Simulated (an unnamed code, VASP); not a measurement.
## One calculation of TiO2, two programs

```
CELL_PARAMETERS angstrom
0.00000 2.39683 2.39683
2.39683 0.00000 2.39683
2.39683 2.39683 0.00000
ATOMIC_POSITIONS crystal
Ti 0.00000 0.00000 0.00000
O 0.25000 0.25000 0.25000
O 0.75000 0.75000 0.75000
```

Alike in both runs: task single point; functional r2SCAN; k mesh 10 × 10 × 10; no spin polarisation.

```csv
,VASP,unnamed code
version,VASP 6.6.1,unnamed code
potentials or method,"VASP PAW PBE potentials, release 64 (Ti_sv, O_h)","plane waves, PAW"
plane-wave cutoff (eV),1480,500
occupations,"gaussian, width 0.01 eV",fixed
valence electrons in the cell,24,24
```

The unnamed code gave:

| Property | Result |
| --- | --- |
| gap on the k mesh at the Fermi level (eV) | 1.51 |
| pressure (GPa) | 0.0 |

Which values does VASP return?

gap on the k mesh at the Fermi level (eV): 1.55; pressure (GPa): 1.4.

VASP's potentials were made for PBE, not for r2SCAN.

Cost of the runs:

- unnamed code: 2.8 s of wall time on 2 threads of an Arm Neoverse V1, started by `dft run input.yaml --threads 2 --pin off --max-ram 2211MiB --backend cpu --events-out ev --progress --plain --runs-dir out`.

Each time is that of a single run on a shared host, so it is rough. A time includes anything else that the run computed. The unnamed code was a development build.
